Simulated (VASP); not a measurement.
Wanted: the native input for a VASP 6.6.1 run.

```
Task                   : single point
Functional             : PBE
Potentials or basis    : VASP PAW PBE potentials, release 64 (Zr_sv, S)
Cutoff                 : 500 eV
k mesh                 : 15 × 15 × 9
Occupations            : gaussian, width 0.05 eV
Spin                   : no spin polarisation
Dipole correction      : no
Further INCAR settings : ALGO = Normal; EDIFF = 1e-06; NBANDS = 19
```

The structure of ZrS2 lies in POSCAR:

```
ZrS2
1.0
    3.6851820820      0.0000000000      0.0000000000
   -1.8425910410      3.1914613006      0.0000000000
    0.0000000000      0.0000000000      6.7578046356
Zr S
1 2
Direct
    0.0000000000      0.0000000000      0.0000000000
    0.3333333333      0.6666666667      0.2143236176
    0.6666666667      0.3333333333      0.7856763824
```

The input as run:

INCAR

```
SYSTEM = ZrS2
  PREC = Accurate
  ENCUT = 500
  EDIFF = 1E-6
  ISMEAR = 0
  SIGMA = 0.05
  LREAL = .False.
  LASPH = .True.
  NELM = 120
  ALGO = Normal
  ISIF = 2
  LWAVE = .False.
  LCHARG = .True.
  GGA = PE
  LELF = .True.
  LVHAR = .True.
  NBANDS = 19
  GGA_COMPAT = .False.
```

KPOINTS

```
regular mesh
0
Gamma
  15 15 9
  0 0 0
```

Potentials or basis: VASP PAW PBE potentials, release 64 (Zr_sv, S).

The run is started by

```console
$ cat potpaw_PBE.64/Zr_sv/POTCAR potpaw_PBE.64/S/POTCAR > POTCAR
$ mpirun -np 1 vasp_std > vasp.out
```

It gave:

| Item | Value |
| --- | --- |
| Pressure | 0.0 GPa |
| Largest force | 0.008 eV/Å |
| Band gap on the k mesh | 1.14 eV (least direct gap 1.69 eV) |

Caveat: this functional lacks dispersion, which binds layers or chains, so the pressure and a relaxed spacing across them are unreliable.

Run time: 5.7 min on 1 thread of Oxide Virtual Turin-like Processor, with other jobs on the host, peak memory 0.36 GiB.
